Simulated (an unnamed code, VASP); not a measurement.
# Ti: VASP beside the unnamed code

The input INCAR:

```
SYSTEM = Ti
  ALGO = Normal
  EDIFF = 1E-6
  ENCUT = 500
  GGA = PE
  GGA_COMPAT = .False.
  ISIF = 2
  ISMEAR = 0
  LASPH = .True.
  LCHARG = .False.
  LREAL = .False.
  LWAVE = .False.
  NBANDS = 19
  NELM = 120
  PREC = Accurate
  SIGMA = 0.15
```

The input KPOINTS:

```
k-points
0
Gamma
  24 24 14
  0 0 0
```

File POSCAR:

```
Ti
1.0
    2.9384580613      0.0000000000      0.0000000000
   -1.4692290306      2.5447793290      0.0000000000
    0.0000000000      0.0000000000      4.6506340146
Ti
2
Direct
    0.3333333333      0.6666666667      0.2274224332
    0.6666666667      0.3333333333      0.7725775668
```

Input for the unnamed code:

```yaml
crystal:
  lattice:
    - [2.9384580613, 0.0, 0.0]
    - [-1.4692290306, 2.544779329, 0.0]
    - [0.0, 0.0, 4.6506340146]
  atoms:
    - { symbol: Ti, position: [0.3333333333, 0.6666666667, 0.2274224332] }
    - { symbol: Ti, position: [0.6666666667, 0.3333333333, 0.7725775668] }
basis:
  ecutwfc: 420
kpoints:
  mp_grid: { grid: [24, 24, 14] }
hamiltonian:
  xc: pbe
scf:
  occupations: { method: gaussian, width: 0.15 }
output:
  forces: true
  stress: true
  eigenvalues: true
```

Change from the starting cell: mode 6 (183.9 1/cm) frozen in, largest displacement +0.105 Å.

Alike in both runs: task single point; functional PBE; k mesh 24 × 24 × 14; occupations gaussian, width 0.15 eV; no spin polarisation.

```csv
,VASP,unnamed code
version,VASP 6.6.1,unnamed code
potentials or method,"VASP PAW PBE potentials, release 64 (Ti_sv)","scalar-relativistic, plane waves, PAW"
plane-wave cutoff (eV),500,420
valence electrons in the cell,24,24
```

The unnamed code gave:

| Quantity | Value |
| --- | --- |
| gap on the k mesh at the Fermi level (eV) | none |
| pressure (GPa) | 2.1 |
| traceless stress, the component that is largest in VASP (GPa) | 1.41 |
| rms of the force components (eV/Å) | 0.583 |

Problem. What did VASP give for the same quantities?

Solution. gap on the k mesh at the Fermi level (eV): none; pressure (GPa): 1.8; traceless stress, the component that is largest in VASP (GPa): 1.42; rms of the force components (eV/Å): 0.580.

Atom by atom the forces differ by 0.003 eV/Å (rms over components). A gap of «none» marks a metal or a gap that the smearing closes. The functional is the same, so the differences come from potentials, cutoffs and numerics.

How long it took:

|  | VASP | unnamed code |
| --- | --- | --- |
| wall time | not given | 7.6 s |
| run on | 1 core | 2 threads |
| processor | virtual AMD Turin | Arm Neoverse V2 |
| launch command | `mpirun -np 1 vasp_std > vasp.out` | `dft run input.yaml --threads 2 --pin off --max-ram 5120MiB --backend cpu --events-out ev --progress --plain --runs-dir out` |

Each time is that of a single run on a shared host, so it is rough. A run may also have computed things that aren't shown. The unnamed code was a development build.
